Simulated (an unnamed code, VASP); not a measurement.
**One calculation of CrO2, two programs**

```
CELL_PARAMETERS angstrom
4.42100 0.00000 0.00000
0.00000 4.42100 0.00000
0.00000 0.00000 2.91700
ATOMIC_POSITIONS crystal
Cr 0.50000 0.50000 0.50000
Cr 0.00000 0.00000 0.00000
O 0.80100 0.19900 0.50000
O 0.69900 0.69900 0.00000
O 0.19900 0.80100 0.50000
O 0.30100 0.30100 0.00000
```

Alike in both runs: task single point; functional PBEsol; k mesh 6 × 6 × 9; occupations fermi-dirac, width 0.05 eV; collinear spin.

```csv
,VASP,unnamed code
version,VASP 6.6.1,unnamed code
potentials or method,"VASP PAW PBE potentials, release 64 (Cr_pv, O)",unnamed-code PAW
plane-wave cutoff (eV),520,420
valence electrons in the cell,48,52
```

The unnamed code gave:

- gap on the k mesh at the Fermi level (eV): none
- pressure (GPa): -6.4
- traceless stress, the component that is largest in VASP (GPa): -1.63
- rms of the force components (eV/Å): 0.161
- net moment per atom (μB): 0.67
- size of the moment on the site where the two differ most (μB): 1.71

Estimate VASP's values.

gap on the k mesh at the Fermi level (eV): none; pressure (GPa): -5.9; traceless stress, the component that is largest in VASP (GPa): -1.51; rms of the force components (eV/Å): 0.155; net moment per atom (μB): 0.67; size of the moment on the site where the two differ most (μB): 2.08.

VASP's potentials were made for PBE, not for PBEsol. Site moments also hang on the region over which each program counts them. Atom by atom the forces differ by 0.006 eV/Å (rms over components). A gap of «none» marks a metal or a gap that the smearing closes. VASP's potentials hold 48 valence electrons a cell and the unnamed code's 52, so a difference there can come from the potentials and not from the codes.

Time and hardware:

- unnamed code: 15 s of wall time on 2 threads of an Intel Xeon Platinum 8259CL (Skylake/Cascade Lake), started by `dft run input.yaml --threads 2 --pin off --max-ram 5632MiB --backend cpu --events-out ev --progress --plain --runs-dir out`.

Each run was timed once on a shared host, so it is rough. A run may also have computed things that aren't shown. The unnamed code was a development build. These times show the scale of the cost.
